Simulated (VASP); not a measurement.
# Ga2SbN3 in VASP: notebook, part 2 of 2

VASP 6.6.1. Earlier steps stand in the parts before.

**4. Single point, PBE**

This run uses another cell than the first one, of 14.34 Å³/atom.

INCAR

```
SYSTEM = Ga2SbN3
ALGO     = Normal         ! electronic algorithm
EDIFF    = 1E-6           ! SCF threshold, eV
ENCUT    = 600            ! plane-wave cutoff, eV
GGA      = PE             ! functional
GGA_COMPAT= .False.      
ISIF     = 2              ! what is computed and relaxed
ISMEAR   = 0              ! smearing method
LASPH    = .True.         ! aspherical terms in the spheres
LCHARG   = .True.         ! write CHGCAR
LELF     = .True.         ! ELF
LREAL    = .False.        ! projectors in reciprocal space
LVHAR    = .True.       
LWAVE    = .False.        ! write WAVECAR
NBANDS   = 32             ! bands
NELM     = 120            ! most SCF steps
PREC     = Accurate       ! precision mode
SIGMA    = 0.15           ! smearing width, eV
```

KPOINTS

```
k-points
0
Gamma
  3 3 2
  0 0 0
```

POSCAR

```
Ga2SbN3
1.0
    4.5832847977      0.0000000000      0.0000000000
    0.0000000000      4.5832847977      0.0000000000
    0.0000000000      0.0000000000      4.0965316416
Ga Sb N
2 1 3
Direct
    0.5000000000      0.0000000000      1.0492449146
    0.0000000000      0.5000000000      1.0492449146
    0.0000000000      0.0000000000      0.5493064702
    0.5000000000      0.0000000000      0.5492060069
    0.0000000000      0.5000000000      0.5492060069
    0.0000000000      0.0000000000      0.0493047366
```

Run with:

```sh
> cat potpaw_PBE.64/Ga_d/POTCAR potpaw_PBE.64/Sb/POTCAR potpaw_PBE.64/N/POTCAR > POTCAR
> mpirun -np 1 vasp_std > vasp.out
```

Wall time 35 s (1 thread of Intel Xeon 8481C, shared host); peak memory 0.24 GiB.

The run converged. Its results:

```yaml
Free_energy: -31.2789 eV
Pressure: 0.0 GPa
Largest_force: 0.003 eV/Å
Band_gap_on_the_k_mesh: zero (bands 23 and 24 overlap by 3.02 eV)
```

Forces in eV/Å, atoms in the order of the input:
```
Ga   0.000  0.000  0.000
Ga   0.000  0.000  0.000
Sb   0.000  0.000 -0.003
N    0.000  0.000  0.003
N    0.000  0.000  0.003
N    0.000  0.000 -0.003
```

Stress tensor (GPa, compression positive):
```
-0.23  0.00  0.00
 0.00 -0.23  0.00
 0.00  0.00  0.41
```

Levels at points of the mesh, in eV from the Fermi level:
| k point | band 20 | band 21 | band 22 | band 23 | band 24 | band 25 | band 26 | band 27 |
| --- | --- | --- | --- | --- | --- | --- | --- | --- |
| (0.00, 0.00, 0.00) | -2.77 | -2.77 | -2.23 | -1.18 | -1.18 | -0.06 | 5.18 | 5.18 |
| (0.00, 0.00, 0.50) | -5.12 | -0.64 | -0.64 | 1.62 | 2.13 | 3.64 | 3.64 | 4.85 |

Caveat: the k points lie up to 0.77 Å⁻¹ apart, too coarse for converged energies and pressures of a metal; spin-orbit coupling is left out, which moves the levels of the heavy elements.

**5. Single point, PBE**

This run uses another cell than the first one, of 12.34 Å³/atom.

INCAR

```
SYSTEM = Ga2SbN3
ALGO     = Normal         ! electronic algorithm
EDIFF    = 1E-6           ! SCF threshold, eV
ENCUT    = 600            ! plane-wave cutoff, eV
GGA      = PE             ! functional
GGA_COMPAT= .FALSE.      
ISIF     = 2              ! what is computed and relaxed
ISMEAR   = 0              ! smearing method
LASPH    = .TRUE.         ! aspherical terms in the spheres
LCHARG   = .TRUE.         ! write CHGCAR
LELF     = .TRUE.         ! ELF
LREAL    = .FALSE.        ! projectors in reciprocal space
LVHAR    = .TRUE.       
LWAVE    = .FALSE.        ! write WAVECAR
NBANDS   = 32             ! bands
NELM     = 120            ! most SCF steps
PREC     = Accurate       ! precision mode
SIGMA    = 0.15           ! smearing width, eV
```

KPOINTS

```
k-points
0
G
  4 4 2
  0 0 0
```

POSCAR

```
Ga2SbN3
1.0
    2.9051474100      0.0000000000      0.0000000000
    0.0000000000      2.9051474100      0.0000000000
    0.0000000000      0.0000000000      8.7734241966
Ga Sb N
2 1 3
Direct
    0.5000000000      0.5000000000      0.3500231748
    0.5000000000      0.5000000000      0.6499768252
    0.5000000000      0.5000000000      0.0000000000
    0.0000000000      0.0000000000      0.8520747934
    0.0000000000      0.0000000000      0.1479252066
    0.0000000000      0.0000000000      0.5000000000
```

Run with:

```sh
> cat potpaw_PBE.64/Ga_d/POTCAR potpaw_PBE.64/Sb/POTCAR potpaw_PBE.64/N/POTCAR > POTCAR
> mpirun -np 1 vasp_std > vasp.out
```

Wall time 30 s (1 thread of Intel Xeon 8481C, shared host); peak memory 0.21 GiB.

It converged, with:

* Free energy: -26.9598 eV
* Pressure: -0.8 GPa
* Largest force: 0.108 eV/Å
* Band gap on the k mesh: zero (bands 23 and 24 overlap by 2.15 eV)

Forces in eV/Å, atoms in the order of the input:
```
Ga   0.000  0.000 -0.027
Ga   0.000  0.000  0.027
Sb   0.000  0.000  0.000
N    0.000  0.000  0.108
N    0.000  0.000 -0.108
N    0.000  0.000  0.000
```

Stress tensor (GPa, compression positive):
```
-0.75  0.00  0.00
 0.00 -0.75  0.00
 0.00  0.00 -1.05
```

Levels at points of the mesh, in eV from the Fermi level:
| k point | band 20 | band 21 | band 22 | band 23 | band 24 | band 25 | band 26 | band 27 | band 28 | band 29 |
| --- | --- | --- | --- | --- | --- | --- | --- | --- | --- | --- |
| (0.00, 0.00, 0.00) | -0.87 | -0.87 | -0.41 | -0.41 | -0.17 | 0.63 | 4.23 | 4.35 | 7.33 | 8.44 |
| (0.50, 0.00, 0.00) | -1.27 | -0.44 | -0.14 | -0.04 | -0.04 | 1.55 | 2.99 | 4.29 | 5.77 | 6.19 |
| (0.50, 0.50, 0.00) | -3.46 | -2.62 | -2.61 | -1.82 | -1.40 | 0.20 | 2.37 | 2.37 | 2.37 | 2.37 |
| (0.00, 0.00, 0.50) | -1.03 | -1.03 | -0.58 | -0.28 | -0.28 | 1.38 | 2.81 | 5.75 | 7.35 | 8.24 |
| (0.50, 0.00, 0.50) | -1.55 | -0.43 | -0.12 | 0.03 | 1.34 | 1.86 | 2.75 | 3.46 | 6.13 | 6.16 |
| (0.50, 0.50, 0.50) | -2.98 | -2.96 | -2.93 | -1.04 | -0.32 | 0.10 | 0.60 | 0.88 | 0.88 | 4.58 |

Caveat: the k points lie up to 0.54 Å⁻¹ apart, too coarse for converged energies and pressures of a metal; spin-orbit coupling is left out, which moves the levels of the heavy elements.

**6. Summary**

```tsv
task	cell	k mesh	gap on the mesh (eV)	pressure (GPa)
single point	a = 4.147, b = 4.147, c = 5.153 Å, 6 atoms, atomic positions A	3 × 3 × 3	none	-0.2
relaxation of cell and atoms	relaxed from a = 4.730, b = 4.730, c = 5.020 Å, 6 atoms, atomic positions A	3 × 3 × 3	none	-0.7
single point	a = 4.583, b = 4.583, c = 4.097 Å, 6 atoms, atomic positions B	3 × 3 × 2	none	0.0
single point	a = 2.905, b = 2.905, c = 8.773 Å, 6 atoms, atomic positions C	4 × 4 × 2	none	-0.8
```

Alike in all rows: level PBE; potentials or basis VASP PAW PBE potentials, release 64 (Ga_d, Sb, N); no spin polarisation; cutoff (eV) 600; smearing gaussian 0.15 eV.

Caveats: all runs use coarse meshes; spin-orbit coupling is left out, which moves the levels of the heavy elements; semilocal functionals underestimate gaps, and a narrow one can read as zero (at least some runs); the volume moved by over 15 % at a fixed basis, so the end points are rough (at least some runs).

Total energies depend on the potentials used, so only differences within one code and one set of settings carry meaning.
